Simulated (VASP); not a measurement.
Set up this calculation in VASP 6.6.1, as the native input.

| Quantity | Value |
| --- | --- |
| Task | single point |
| Functional | PBE |
| Dispersion | D3(BJ) |
| Potentials or basis | VASP PAW PBE potentials, release 64 (W_sv, Cl) |
| Cutoff | 520 eV |
| k mesh | 1 × 1 × 1 |
| Occupations | gaussian, width 0.05 eV |
| Spin | no spin polarisation |
| Dipole correction | no |
| Further INCAR settings | ALGO = Normal; EDIFF = 1e-07; NBANDS = 61 |

The structure of W2Cl10 lies in POSCAR:

```
WCl5
1.0
   18.0000000000      0.0000000000      0.0000000000
    0.0000000000     18.0000000000      0.0000000000
    0.0000000000      0.0000000000     18.0000000000
W Cl
2 10
Direct
    0.5000010577      0.5885994220      0.4999988638
    0.5000010577      0.4114005780      0.4999988638
    0.5884307815      0.5852429243      0.4094428701
    0.5884307815      0.4147570757      0.4094428701
    0.5642074863      0.6796640854      0.5627095200
    0.4255281206      0.5000000000      0.4272664883
    0.4357919286      0.3203272697      0.4373031934
    0.4357919286      0.6796727303      0.4373031934
    0.4115667669      0.4147667043      0.5905505836
    0.4115667669      0.5852332957      0.5905505836
    0.5744758473      0.5000000000      0.5727234699
    0.5642074863      0.3203359146      0.5627095200
```

The input as run:

INCAR

```
SYSTEM = WCl5
ALGO = Normal
EDIFF = 1E-7
ENCUT = 520
GGA = PE
ISIF = 2
ISMEAR = 0
IVDW = 12
LASPH = .True.
LCHARG = .False.
LREAL = .False.
LWAVE = .False.
NBANDS = 61
NELM = 60
PREC = Accurate
SIGMA = 0.05
```

KPOINTS

```
k-points
0
Gamma
  1 1 1
  0 0 0
```

Potentials or basis: VASP PAW PBE potentials, release 64 (W_sv, Cl).

Run with:

```console
$ cat potpaw_PBE.64/W_sv/POTCAR potpaw_PBE.64/Cl/POTCAR > POTCAR
$ mpirun -np 1 vasp_gam > vasp.out
```

It gave:

- Largest force: 0.012 eV/Å
- Gap between the frontier levels: 0.57 eV
- Dispersion energy per atom: -0.090 eV

Caveat: spin-orbit coupling is left out, which moves the levels of the heavy elements.

It took 35 min on 1 thread of Intel Xeon 8259CL, on a shared host, peak memory 3.7 GiB.
